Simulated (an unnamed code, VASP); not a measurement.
## Be4ZnTe: VASP beside the unnamed code

```
Be Zn Te
1.0
     3.85019    0.00000    0.00000
    -1.92510    3.33437    0.00000
     0.00000    0.00000    6.07029
Be Zn Te
4 1 1
Direct
  0.33333 0.66667 0.00225
  0.66667 0.33333 0.00225
  0.33333 0.66667 0.25583
  0.66667 0.33333 0.25583
  0.00000 0.00000 0.26680
  0.00000 0.00000 0.71779
```

Alike in both runs: task relaxation of cell and atoms; functional PBE; k mesh 5 × 5 × 3; occupations gaussian, width 0.2 eV; no spin polarisation.

|  | VASP | unnamed code |
| --- | --- | --- |
| version | VASP 6.6.1 | unnamed code |
| potentials or method | VASP PAW PBE potentials, release 64 (Be, Zn, Te), cutoff 600 eV | scalar-relativistic, plane waves, PAW |
| valence electrons in the cell | 26 | 36 |

The unnamed code gave:

- gap on the k mesh at the Fermi level, each at its own relaxed structure (eV): none
- relaxed volume (Å³/atom): 15.39
- relaxed cell length with the largest relative difference (Å): 7.228

Problem. Which values does VASP return?

Solution. gap on the k mesh at the Fermi level, each at its own relaxed structure (eV): none; relaxed volume (Å³/atom): 15.47; relaxed cell length with the largest relative difference (Å): 7.306.

A gap of «none» marks a metal or a gap that the smearing closes. VASP's potentials hold 26 valence electrons a cell and the unnamed code's 36, so a difference there can come from the potentials and not from the codes.

The k mesh is coarse, so the values compare programs but aren't converged. Spin-orbit coupling is off throughout. Noted on VASP's run: the volume moved by over 15 %.

Run times:

- unnamed code: 10 s of wall time on 1 thread of an Intel Xeon 6975P-C (Granite Rapids), started by `dft run input.yaml --threads 1 --pin off --max-ram 2560MiB --backend cpu --events-out ev --progress --plain --runs-dir out`.

Each run was timed once on a shared host, so it is rough. The unnamed code's time covers its whole relaxation, of 7 steps. The unnamed code was a development build. These times show the scale of the cost.
